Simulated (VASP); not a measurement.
**TiCl2F: relaxation of cell and atoms with PBE**

The system is TiCl2F.

```
Ti Cl F
1.0
     2.04219   -2.80347    0.00000
     2.04219    2.80347    0.00000
     0.00000    0.00000    7.53015
Ti Cl F
1 2 1
Direct
  0.00000 0.00000 0.01541
  0.00000 0.00000 0.57288
  0.50000 0.50000 0.87899
  0.50000 0.50000 0.15897
```

The cell was generated, and may not be a known phase.

| Item | Value |
| --- | --- |
| Program | VASP 6.6.1 |
| Task | relaxation of cell and atoms |
| Functional | PBE |
| Potentials or basis | VASP PAW PBE potentials, release 64 (Ti_sv, Cl, F) |
| Cutoff | 600 eV |
| k mesh | 4 × 4 × 2 |
| Occupations | gaussian, width 0.15 eV |
| Spin | collinear spin |
| Starting moments | [1.0, 0.0, 0.0, 0.0] μB |
| Dipole correction | no |
| Further INCAR settings | ALGO = Normal; EDIFF = 1e-07; IBRION = 2; EDIFFG = -0.08; NSW = 36; ISIF = 3 |

```json
{
  "Relaxed volume": "17.78 Å³/atom",
  "Relaxed cell": "a = 2.878 Å, b = 2.878 Å, c = 8.588 Å, α = 90.00°, β = 90.00°, γ = 90.24°",
  "Space group after relaxing (to 0.1 Å)": "P4mm (No. 99)",
  "Energy gained by relaxing": "605.4 meV/atom",
  "Ionic steps": "26",
  "Pressure after relaxing": "0.1 GPa",
  "Largest force after relaxing": "0.046 eV/Å",
  "Net moment": "0.94 μB per cell",
  "Site moments": "Ti +0.79; Cl +0.01, -0.02; F +0.00 μB",
  "Valence electrons inside the program's atomic spheres": "Ti 10.16; Cl 4.93, 5.15; F 6.06"
}
```

Forces in eV/Å, atoms in the order of the input:
```
Ti   0.000  0.000  0.016
Cl   0.000  0.000 -0.046
Cl   0.000  0.000  0.003
F    0.000  0.000  0.027
```

Stress tensor (GPa, compression positive):
```
 0.15  0.00  0.00
 0.00 -0.05  0.00
 0.00  0.00  0.12
```

The path:
```
step  energy change (eV)  largest force (eV/Å)  pressure (GPa)  volume (Å³)
   1              0.0000                5.3335            2.71        86.22
   2             -1.0437                1.3878           -6.32        90.44
   3             -1.0821                1.1576           -5.20        89.66
   4             -1.5111                0.9673           -2.79        81.50
   5             -1.6653                1.0527            0.76        75.36
   6             -1.6673                1.1019            1.57        74.32
   7             -1.8270                1.0033            1.43        73.82
   8             -1.9179                1.5775            2.54        72.45
   9             -2.0385                1.3100            1.50        73.35
  10             -2.2720                0.7876            0.03        75.76
  11             -1.9791                1.9938            3.63        79.25
  12             -2.3194                0.4075            0.29        76.67
  13             -2.3214                0.4399            0.38        76.96
  14             -2.3743                0.1280           -0.04        77.40
  15             -2.3801                0.2930           -0.17        77.59
  16             -2.3860                0.1867           -0.39        77.44
  17             -2.3928                0.2334           -0.99        76.98
  18             -2.3965                0.2152           -0.80        76.48
  19             -2.4043                0.1824           -0.20        75.00
  20             -2.4037                0.2524            1.16        72.06
  21             -2.4067                0.2191            0.44        73.57
  22             -2.4118                0.1105            0.19        73.27
  23             -2.4160                0.2490           -0.47        72.35
  24             -2.4165                0.1843           -0.31        72.58
  25             -2.4202                0.1148           -0.17        72.00
  26             -2.4218                0.0456            0.08        71.11
```

Final structure:
```xyz
4
Lattice="2.0305 -2.0392 0.0000 2.0305 2.0392 0.0000 0.0000 0.0000 8.5877" Properties=species:S:1:pos:R:3 pbc="T T T"
Ti    0.0000    0.0000    0.4623
Cl    0.0000    0.0000    4.4195
Cl    2.0305    0.0000    7.5293
F     2.0305    0.0000    1.5546
```

Levels at points of the mesh, in eV from the Fermi level:
Spin up:
| k point | band 13 | band 14 | band 15 | band 16 | band 17 | band 18 | band 19 | band 20 | band 21 |
| --- | --- | --- | --- | --- | --- | --- | --- | --- | --- |
| (0.00, 0.00, 0.00) | -3.35 | -2.75 | -2.50 | -0.43 | -0.07 | -0.06 | 1.44 | 2.00 | 2.04 |
| (0.50, 0.00, 0.00) | -4.48 | -2.75 | -2.09 | -1.50 | 0.49 | 0.82 | 0.88 | 1.31 | 1.65 |
| (0.50, 0.50, 0.00) | -3.81 | -3.61 | -3.58 | -1.27 | -0.26 | 1.49 | 1.51 | 1.78 | 2.23 |
| (0.00, 0.00, 0.50) | -3.35 | -3.06 | -2.50 | -0.44 | -0.07 | -0.06 | 1.44 | 2.00 | 2.04 |
| (0.50, 0.00, 0.50) | -4.24 | -2.75 | -2.21 | -1.36 | 0.49 | 0.84 | 0.88 | 1.29 | 1.65 |
| (0.50, 0.50, 0.50) | -3.82 | -3.62 | -3.59 | -1.32 | -0.17 | 1.49 | 1.51 | 1.79 | 2.23 |
Spin down:
```tsv
k point	band 12	band 13	band 14	band 15	band 16	band 17	band 18	band 19	band 20	band 21
(0.00, 0.00, 0.00)	-3.33	-3.30	-2.74	-1.71	-0.06	-0.05	0.83	1.97	2.37	2.40
(0.50, 0.00, 0.00)	-4.71	-4.46	-2.71	-2.07	-0.49	0.50	1.17	1.29	2.08	2.47
(0.50, 0.50, 0.00)	-6.89	-3.79	-3.61	-3.58	-1.26	1.01	1.82	1.84	2.20	3.12
(0.00, 0.00, 0.50)	-3.33	-3.30	-3.04	-1.71	-0.06	-0.05	0.82	1.97	2.37	2.40
(0.50, 0.00, 0.50)	-4.98	-4.21	-2.71	-2.13	-0.41	0.50	1.19	1.29	2.08	2.44
(0.50, 0.50, 0.50)	-6.89	-3.80	-3.61	-3.58	-1.28	1.08	1.82	1.84	2.21	3.12
```

Wall time 23 min on 1 thread of Oxide Virtual Turin-like Processor, on a shared host, peak memory 0.25 GiB.

Caveat: the k points lie up to 0.55 Å⁻¹ apart in the final cell; the volume moved by over 15 % at a fixed basis, so the end points are rough; this functional lacks dispersion, which binds layers or chains, so the pressure and a relaxed spacing across them are unreliable; semilocal functionals often make such compounds metallic where correlation or magnetic order opens a gap, which also shifts bond lengths; the relaxation stopped at a loose force limit of 0.08 eV/Å, so its end isn't a converged minimum.
